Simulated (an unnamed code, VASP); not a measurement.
Two plane-wave programs on WSO

```
W S O
1.0
     1.49151    0.86113    5.51309
    -1.49151    0.86113    5.51309
     0.00000   -1.72225    5.51309
W S O
1 1 1
Cartesian
  0.0000 0.0000 -0.1619
  0.0000 0.0000 12.4981
  0.0000 0.0000 9.6825
```

Alike in both runs: functional PBE; dispersion D3(BJ); k mesh 12 × 12 × 12; occupations gaussian, width 0.02 eV; no spin polarisation.

The unnamed code relaxed the structure, and its values are those at the end. VASP's run is a single point on that final structure, the one shown.

|  | VASP | unnamed code |
| --- | --- | --- |
| version | VASP 6.6.1 | unnamed code |
| potentials or method | VASP PAW PBE potentials, release 64 (W_sv, S, O), cutoff 520 eV | scalar-relativistic, plane waves, PAW |
| valence electrons in the cell | 26 | 26 |

```csv
,VASP,unnamed code,unnamed code less VASP
gap on the k mesh at the Fermi level (eV),1.26,1.26,0.000
least direct gap on the mesh (eV),1.92,1.92,-0.004
pressure (GPa),0.7,0.0,-0.67
rms of the force components (eV/Å),0.075,0.001,-0.0746
```

Neither program's run includes spin-orbit coupling.
